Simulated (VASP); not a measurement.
# MgB2 (P6/mmm) in VASP: a series of runs, part 2 of 2

VASP 6.6.1. The steps go on from the part before.

## 3. Electric field gradients, LDA (equal xx and yy strain of -2 %)

File INCAR:

```
ALGO = Normal
EDIFF = 1E-8
ENCUT = 520
GGA_COMPAT = False
ISIF = 2
ISMEAR = -1
LASPH = True
LCHARG = False
LEFG = True
LREAL = False
LWAVE = False
NBANDS = 11
NELM = 120
PREC = Accurate
SIGMA = 0.05
```

File KPOINTS:

```
k-points
0
Gamma
  15 15 12
```

File POSCAR:

```
MgB2
1.0
    3.0233006914      0.0000000000      0.0000000000
   -1.5116503457      2.6182552021      0.0000000000
    0.0000000000      0.0000000000      3.5230000000
Mg B
1 2
Direct
    0.0000000000      0.0000000000      0.0000000000
    0.3333333333      0.6666666667      0.5000000000
    0.6666666667      0.3333333333      0.5000000000
```

Potentials or basis: VASP PAW LDA potentials, release 64 (Mg, B).

Launch:

```console
$ cat potpaw_LDA.64/Mg/POTCAR potpaw_LDA.64/B/POTCAR > POTCAR
$ mpirun -np 1 vasp_std > vasp.out
```

OUTCAR:

```text
EDIFF = 1E-8
   ENCUT = 520
   ISIF = 2
   ISMEAR = -1
   LASPH = True
   LREAL = False
   NELM = 120
   PREC = Accurate

 ion  position               nearest neighbor table
   1  0.000  0.000  0.000-   2 2.48   3 2.48   2 2.48   3 2.48   3 2.48   3 2.48   2 2.48   2 2.48
                             3 2.48   3 2.48   2 2.48   2 2.48
   2  0.333  0.667  0.500-   3 1.75   3 1.75   3 1.75   1 2.48   1 2.48   1 2.48   1 2.48   1 2.48
                             1 2.48
   3  0.667  0.333  0.500-   2 1.75   2 1.75   2 1.75   1 2.48   1 2.48   1 2.48   1 2.48   1 2.48
                             1 2.48

  LATTYP: Found a hexagonal cell.
 ALAT       =     3.0233006914
 C/A-ratio  =     1.1652827025

  Lattice vectors:

 A1 = (   3.0233006914,   0.0000000000,   0.0000000000)
 A2 = (  -1.5116503457,   2.6182552021,   0.0000000000)
 A3 = (   0.0000000000,   0.0000000000,   3.5230000000)

Analysis of symmetry for initial positions (statically):
=====================================================================
 Subroutine PRICEL returns:
 Original cell was already a primitive cell.

 Routine SETGRP: Setting up the symmetry group for a
 hexagonal supercell.

 Subroutine GETGRP returns: Found 24 space group operations
 (whereof 24 operations were pure point group operations)
 out of a pool of 24 trial point group operations.

The static configuration has the point symmetry D_6h.

Analysis of symmetry for dynamics (positions and initial velocities):
=====================================================================
 Subroutine PRICEL returns:
 Original cell was already a primitive cell.

 Routine SETGRP: Setting up the symmetry group for a
 hexagonal supercell.

 Subroutine GETGRP returns: Found 24 space group operations
 (whereof 24 operations were pure point group operations)
 out of a pool of 24 trial point group operations.

The dynamic configuration has the point symmetry D_6h.

 Subroutine INISYM returns: Found 24 space group operations
 (whereof 24 operations are pure point group operations),
 and found     1 'primitive' translations

----------------------------------------------------------------------------------------

                                     Primitive cell

  volume of cell :      27.8873

  direct lattice vectors                    reciprocal lattice vectors
     3.023300691  0.000000000  0.000000000     0.330764321  0.190966870  0.000000000
    -1.511650346  2.618255202  0.000000000     0.000000000  0.381933739  0.000000000
     0.000000000  0.000000000  3.523000000     0.000000000  0.000000000  0.283848992

  length of vectors
     3.023300691  3.023300691  3.523000000     0.381933739  0.381933739  0.283848992

  position of ions in fractional coordinates (direct lattice)
     0.000000000  0.000000000  0.000000000
     0.333333333  0.666666667  0.500000000
     0.666666667  0.333333333  0.500000000

  ion indices of the primitive-cell ions
   primitive index   ion index
                 1           1
                 2           2
[... 87 lines left out ...]
   EFERMI =   0.00;   METHOD = LEGACY
   ISMEAR =    -1;   SIGMA  =   0.05  broadening in eV -4-tet -1-fermi 0-gaus
   EFERMI_NEDOS =   21; number of points for ismear=-14 and -15
   IALGO  =     38    algorithm
   IMIX   =      4    mixing-type and parameters
     AMIX     =   0.40;   BMIX     =  1.00
     AMIX_MAG =   1.60;   BMIX_MAG =  1.00
  volume/ion in A,a.u.               =       9.30        62.73
  Fermi-wavevector in a.u.,A,eV,Ry     =   1.079699  2.040336 15.861001  1.165751
  Thomas-Fermi vector in A             =   2.215671
   LORBIT       =      0    0 simple, 1 ext, 2 COOP (PROOUT), +10 PAW based schemes
   GGA     = CA    functional components
   LHFCALC =     F    Hartree Fock is set to
   AEXX    =    0.0000 exact exchange contribution
   IVDW    =     0    specifies the selected vdW correction
   LEPSILON=     F    determine dielectric tensor
   LRPA    =     F    only Hartree local field effects (RPA)
 non-spin polarized calculation
  energy-cutoff  :      520.00
  volume of cell :       27.89
 maximum number of plane-waves:       775
 NGX is ok and might be reduce to    24

 number of electron       8.0000000 magnetization

 Free energy of the ion-electron system (eV)
  ---------------------------------------------------
  ext. energy  EPLUGINS =         0.00000000
  ---------------------------------------------------
  free energy    TOTEN  =       -17.28021339 eV

  energy without entropy =      -17.27522123  energy(sigma->0) =      -17.27771731

 E-fermi :   5.5187     XC(G=0): -11.2487

 val. band max:        5.4908220393   @ k =   0.4667  -0.0000   0.0000
 cond. band min:       5.5499121103   @ k =   0.3333   0.2000   0.3333
 fundamental gap:      0.0590900709
 Fermi energy:         5.5186878313

 k-point     1 :       0.0000    0.0000    0.0000
  band No.  band energies     occupation
      1      -7.0293      2.00000
      2       2.2948      2.00000
      3       5.9967      0.00014
      4       5.9967      0.00014
      5       6.9272      0.00000
      6      12.1708      0.00000
      7      12.1708      0.00000
      8      14.5135      0.00000
      9      15.8166      0.00000
     10      18.7406      0.00000
     11      21.8073      0.00000
[... 309 lines left out ...]
 k-point    24 :       0.4000    0.2000    0.0000
  band No.  band energies     occupation
      1      -2.4948      2.00000
      2      -1.9220      2.00000
      3       1.0875      2.00000
      4       6.1906      0.00000
      5       8.2119      0.00000
      6      11.0658      0.00000
      7      11.4848      0.00000
      8      13.8566      0.00000
      9      15.0500      0.00000
     10      17.6165      0.00000
     11      19.9578      0.00000

 [... further k-points ...]
[... 5 lines left out ...]
  --------------------------------------------------------------------------------------
  -------------------------------------------------------------------------------------
  Total        0.1331713      0.1331713     -0.9766758      0.0000000     -0.0000000      0.0000000
  in kB        7.6509490      7.6509490    -56.1119092      0.0000000     -0.0000000      0.0000000
  external PRESSURE =     -13.6033371 kB  Pullay stress =       0.0000000 kB

 VOLUME and BASIS-vectors are now :
 -----------------------------------------------------------------------------
  energy-cutoff  :      520.00
  volume of cell :       27.89
      direct lattice vectors                 reciprocal lattice vectors
     3.023300691  0.000000000  0.000000000     0.330764321  0.190966870  0.000000000
    -1.511650346  2.618255202  0.000000000     0.000000000  0.381933739  0.000000000
     0.000000000  0.000000000  3.523000000     0.000000000  0.000000000  0.283848992

 POSITION                                       TOTAL-FORCE (eV/Angst)
 -----------------------------------------------------------------------------------
      0.00000      0.00000      0.00000        -0.000000      0.000000      0.000000
     -0.00000      1.74550      1.76150        -0.000000     -0.000000     -0.000000
      1.51165      0.87275      1.76150         0.000000      0.000000      0.000000
 -----------------------------------------------------------------------------------
    total drift:                                0.000000     -0.000000      0.000000

  FREE ENERGIE OF THE ION-ELECTRON SYSTEM (eV)
  ---------------------------------------------------
  free  energy   TOTEN  =       -17.2802133920 eV

  energy  without entropy=      -17.2752212304  energy(sigma->0) =      -17.27771731

 Electric field gradients (V/A^2)
---------------------------------------------------------------------
 ion       V_xx      V_yy      V_zz      V_xy      V_xz      V_yz
---------------------------------------------------------------------
   1       0.227     0.227    -0.454     0.000    -0.000    -0.000
   2     -10.138   -10.138    20.276    -0.000     0.000     0.000
   3     -10.138   -10.138    20.276    -0.000     0.000     0.000
---------------------------------------------------------------------

 Electric field gradients after diagonalization (V/A^2)
 (convention: |V_zz| > |V_xx| > |V_yy|)
----------------------------------------------------------------------
 ion       V_xx      V_yy      V_zz     asymmetry (V_yy - V_xx)/ V_zz
----------------------------------------------------------------------
   1       0.227     0.227    -0.454       0.000
   2     -10.138   -10.138    20.276       0.000
   3     -10.138   -10.138    20.276       0.000
----------------------------------------------------------------------

           NMR quadrupolar parameters

 Cq : quadrupolar parameter    Cq=e*Q*V_zz/h
 eta: asymmetry parameters     (V_yy - V_xx)/ V_zz
 Q  : nuclear electric quadrupole moment in mb (millibarn)
----------------------------------------------------------------------
 ion       Cq(MHz)       eta       Q (mb)
----------------------------------------------------------------------
   1      -0.001       0.000       1.000
   2       0.049       0.000       1.000
   3       0.049       0.000       1.000
----------------------------------------------------------------------
```

OSZICAR:

```text
N       E                     dE             d eps       ncg     rms          rms(c)
DAV:   1     0.168335463516E+01    0.16834E+01   -0.38783E+03  4526   0.614E+02
DAV:   2    -0.188208184425E+02   -0.20504E+02   -0.19407E+02  5338   0.108E+02
DAV:   3    -0.193384613846E+02   -0.51764E+00   -0.51510E+00  5354   0.140E+01
DAV:   4    -0.193395427222E+02   -0.10813E-02   -0.10812E-02  4881   0.718E-01
DAV:   5    -0.193395459377E+02   -0.32155E-05   -0.32155E-05  5163   0.397E-02    0.550E+00
DAV:   6    -0.175575220651E+02    0.17820E+01   -0.24053E+00  4701   0.706E+00    0.236E+00
DAV:   7    -0.172878043822E+02    0.26972E+00   -0.10656E+00  4889   0.470E+00    0.690E-01
DAV:   8    -0.172906138348E+02   -0.28095E-02   -0.10771E-01  4658   0.177E+00    0.382E-01
DAV:   9    -0.172803799400E+02    0.10234E-01   -0.24317E-02  4623   0.695E-01    0.662E-02
DAV:  10    -0.172802174976E+02    0.16244E-03   -0.12578E-03  5145   0.197E-01    0.180E-02
DAV:  11    -0.172802159692E+02    0.15284E-05   -0.34127E-05  4652   0.370E-02    0.598E-03
DAV:  12    -0.172802136136E+02    0.23556E-05   -0.13726E-05  4794   0.163E-02    0.212E-03
DAV:  13    -0.172802133949E+02    0.21872E-06   -0.67143E-07  4715   0.438E-03    0.388E-04
DAV:  14    -0.172802133920E+02    0.29015E-08   -0.29200E-08  5056   0.103E-03
   1 F= -.17280213E+02 E0= -.17277717E+02  d E =-.499216E-02
```

stdout:

```text
POSCAR found type information on POSCAR MgB
 POSCAR found :  2 types and       3 ions
 scaLAPACK will be used
 LDA part: xc-table for (Slater(with rela. corr.)+CA(PZ))
 , standard interpolation
 POSCAR, INCAR and KPOINTS ok, starting setup
 FFT: planning ... GRIDC
 FFT: planning ... GRID_SOFT
 FFT: planning ... GRID
 WAVECAR not read
 entering main loop
ion   1

ion   2

ion   3
```

Wall time 56 s (1 thread of Intel Xeon 8481C, shared host); peak memory 0.18 GiB.

What came out:

```yaml
Free_energy: -17.2802 eV
Pressure: -1.4 GPa
Band_gap_on_the_k_mesh: zero (bands 4 and 5 overlap by 3.77 eV)
Largest_electric_field_gradient_by_atom: Mg -0.5; B +20.3 V/Å²
```

Electric field gradients, principal values (V/Å²):
```
atom    least   middle  greatest (by size)
1 Mg    0.227    0.227              -0.454
 2 B  -10.138  -10.138              20.276
 3 B  -10.138  -10.138              20.276
```

Caveat: the cell differs from its parent crystal (equal xx and yy strain of -2 %); the stress differs along the axes, from -6 to 1 GPa; without QUAD_EFG the Cq values of the log hold for a quadrupole moment of 1 mb, not for the nuclei.

## 4. Electric field gradients, LDA (zz strain of +2 %)

File INCAR:

```
SYSTEM = MgB2
PREC     = Accurate       ! precision mode
ENCUT    = 520            ! plane-wave cutoff, eV
EDIFF    = 1E-8           ! SCF threshold, eV
ISMEAR   = -1             ! smearing method
SIGMA    = 0.05           ! smearing width, eV
LREAL    = .FALSE.        ! projectors in reciprocal space
LASPH    = .TRUE.         ! aspherical terms in the spheres
NELM     = 120            ! most SCF steps
ALGO     = Normal         ! electronic algorithm
ISIF     = 2              ! what is computed and relaxed
LWAVE    = .FALSE.        ! write WAVECAR
LCHARG   = .FALSE.        ! write CHGCAR
GGA      = CA             ! functional
LEFG     = .TRUE.       
NBANDS   = 11             ! bands
GGA_COMPAT= .FALSE.
```

File KPOINTS:

```
regular mesh
0
G
  15 15 12
  0 0 0
```

File POSCAR:

```
MgB2
1.0
    3.0850007055      0.0000000000      0.0000000000
   -1.5425003528      2.6716889817      0.0000000000
    0.0000000000      0.0000000000      3.5934600000
Mg B
1 2
Direct
    0.0000000000      0.0000000000      0.0000000000
    0.3333333333      0.6666666667      0.5000000000
    0.6666666667      0.3333333333      0.5000000000
```

Potentials or basis: VASP PAW LDA potentials, release 64 (Mg, B).

Launch:

```console
$ cat potpaw_LDA.64/Mg/POTCAR potpaw_LDA.64/B/POTCAR > POTCAR
$ mpirun -np 1 vasp_std > vasp.out
```

OUTCAR:

```text
SYSTEM = MgB2
   PREC = Accurate
   ENCUT = 520
   EDIFF = 1E-8
   ISMEAR = -1
   LREAL = .FALSE.
   LASPH = .TRUE.
   NELM = 120
   ISIF = 2
   GGA = CA

 ion  position               nearest neighbor table
   1  0.000  0.000  0.000-   2 2.53   3 2.53   2 2.53   3 2.53   3 2.53   3 2.53   2 2.53   2 2.53
                             3 2.53   3 2.53   2 2.53   2 2.53
   2  0.333  0.667  0.500-   3 1.78   3 1.78   3 1.78   1 2.53   1 2.53   1 2.53   1 2.53   1 2.53
                             1 2.53
   3  0.667  0.333  0.500-   2 1.78   2 1.78   2 1.78   1 2.53   1 2.53   1 2.53   1 2.53   1 2.53
                             1 2.53

  LATTYP: Found a hexagonal cell.
[... 565 lines left out ...]
 ion       V_xx      V_yy      V_zz      V_xy      V_xz      V_yz
---------------------------------------------------------------------
   1       0.180     0.180    -0.361    -0.000     0.000    -0.000
   2      -9.937    -9.937    19.874     0.000     0.000    -0.000
   3      -9.937    -9.937    19.874     0.000     0.000    -0.000
---------------------------------------------------------------------

 Electric field gradients after diagonalization (V/A^2)
 (convention: |V_zz| > |V_xx| > |V_yy|)
----------------------------------------------------------------------
 ion       V_xx      V_yy      V_zz     asymmetry (V_yy - V_xx)/ V_zz
----------------------------------------------------------------------
   1       0.180     0.180    -0.361       0.000
   2      -9.937    -9.937    19.874       0.000
   3      -9.937    -9.937    19.874       0.000
----------------------------------------------------------------------

           NMR quadrupolar parameters

 Cq : quadrupolar parameter    Cq=e*Q*V_zz/h
 eta: asymmetry parameters     (V_yy - V_xx)/ V_zz
 Q  : nuclear electric quadrupole moment in mb (millibarn)
----------------------------------------------------------------------
 ion       Cq(MHz)       eta       Q (mb)
----------------------------------------------------------------------
   1      -0.001       0.000       1.000
   2       0.048       0.000       1.000
   3       0.048       0.000       1.000
----------------------------------------------------------------------
```

OSZICAR:

```text
N       E                     dE             d eps       ncg     rms          rms(c)
DAV:   1     0.219010570671E+01    0.21901E+01   -0.37348E+03  4438   0.604E+02
DAV:   2    -0.185309806199E+02   -0.20721E+02   -0.19317E+02  5279   0.105E+02
DAV:   3    -0.191235120356E+02   -0.59253E+00   -0.58943E+00  5518   0.148E+01
DAV:   4    -0.191248561420E+02   -0.13441E-02   -0.13439E-02  4867   0.758E-01
DAV:   5    -0.191248604963E+02   -0.43543E-05   -0.43542E-05  5147   0.442E-02    0.522E+00
DAV:   6    -0.174740531069E+02    0.16508E+01   -0.22560E+00  4730   0.667E+00    0.225E+00
DAV:   7    -0.172250599360E+02    0.24899E+00   -0.10142E+00  4913   0.448E+00    0.667E-01
DAV:   8    -0.172273745404E+02   -0.23146E-02   -0.10739E-01  4716   0.172E+00    0.377E-01
DAV:   9    -0.172175055112E+02    0.98690E-02   -0.24548E-02  4641   0.681E-01    0.594E-02
DAV:  10    -0.172174140233E+02    0.91488E-04   -0.10998E-03  5152   0.187E-01    0.186E-02
DAV:  11    -0.172174120219E+02    0.20014E-05   -0.34728E-05  4653   0.346E-02    0.594E-03
DAV:  12    -0.172174096540E+02    0.23679E-05   -0.12820E-05  4794   0.154E-02    0.185E-03
DAV:  13    -0.172174094914E+02    0.16259E-06   -0.47618E-07  4739   0.377E-03    0.432E-04
DAV:  14    -0.172174094864E+02    0.49510E-08   -0.29124E-08  4984   0.981E-04
   1 F= -.17217409E+02 E0= -.17214720E+02  d E =-.537843E-02
```

Wall time 30 s (1 thread of Intel Xeon 8481C, shared host); peak memory 0.18 GiB.

Results:

| Item | Value |
| --- | --- |
| Free energy | -17.2174 eV |
| Pressure | -10.0 GPa |
| Band gap on the k mesh | zero (bands 4 and 5 overlap by 3.62 eV) |
| Largest electric field gradient by atom | Mg -0.4; B +19.9 V/Å² |

Levels at points of the mesh, in eV from the Fermi level:
| k point | band 1 | band 2 | band 3 | band 4 | band 5 | band 6 | band 7 | band 8 |
| --- | --- | --- | --- | --- | --- | --- | --- | --- |
| (0.00, 0.00, 0.00) | -12.18 | -3.08 | 0.44 | 0.44 | 1.28 | 6.39 | 6.39 | 8.33 |
| (0.00, 0.00, 0.50) | -10.97 | -7.38 | 0.77 | 0.77 | 6.70 | 6.70 | 8.00 | 9.16 |

Electric field gradients, principal values (V/Å²):
```
atom   least  middle  greatest (by size)
1 Mg   0.180   0.180              -0.361
 2 B  -9.937  -9.937              19.874
 3 B  -9.937  -9.937              19.874
```

Caveat: the cell differs from its parent crystal (zz strain of +2 %); the cell stands under tension; without QUAD_EFG the Cq values of the log hold for a quadrupole moment of 1 mb, not for the nuclei.

The gap in the log of VASP goes by the Fermi energy; the results here count the filled bands.